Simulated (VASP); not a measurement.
Set up this calculation in VASP 6.6.1, as the native input.

```
Task                   : single point
Functional             : PBE
Dispersion             : D3(BJ)
Potentials or basis    : VASP PAW PBE potentials, release 64 (Ti_sv, O)
Cutoff                 : 520 eV
k mesh                 : 9 × 9 × 1
Occupations            : gaussian, width 0.02 eV
Spin                   : no spin polarisation
Dipole correction      : yes
Further INCAR settings : ALGO = Normal; EDIFF = 1e-06; NBANDS = 19; NELMDL = -8
```

The structure of TiO2 lies in POSCAR:

```
TiO2
1.0
    2.8780000000      0.0000000000      0.0000000000
   -1.4390000000      2.4924211121      0.0000000000
    0.0000000000      0.0000000000     32.0000000000
Ti O
1 2
Direct
    0.0000000000      0.0000000000      0.5000000000
    0.3333333333      0.6666666667      0.5315937500
    0.6666666667      0.3333333333      0.4684062500
```

One way to write it, as run:

INCAR

```
SYSTEM = TiO2
ALGO = Normal
DIPOL = 0.5 0.5 0.500
EDIFF = 1E-6
ENCUT = 520
GGA = PE
GGA_COMPAT = .FALSE.
IDIPOL = 3
ISIF = 2
ISMEAR = 0
IVDW = 12
LASPH = .TRUE.
LCHARG = .FALSE.
LDIPOL = .TRUE.
LREAL = .FALSE.
LWAVE = .FALSE.
NBANDS = 19
NELM = 120
NELMDL = -8
PREC = Accurate
SIGMA = 0.02
```

KPOINTS

```
k-points
0
G
  9 9 1
  0 0 0
```

Potentials or basis: VASP PAW PBE potentials, release 64 (Ti_sv, O).

The run is started by

```sh
$ cat potpaw_PBE.64/Ti_sv/POTCAR potpaw_PBE.64/O/POTCAR > POTCAR
$ mpirun -np 1 vasp_std > vasp.out
```

It gave:

```yaml
Largest_force: 0.059 eV/Å
Band_gap_on_the_k_mesh: 3.01 eV
Dispersion_energy_per_atom: -0.145 eV
```

Run time: 76 s on 1 thread of Intel(R) Xeon(R) 6975P-C (Granite Rapids) (shared host), peak memory 0.38 GiB.
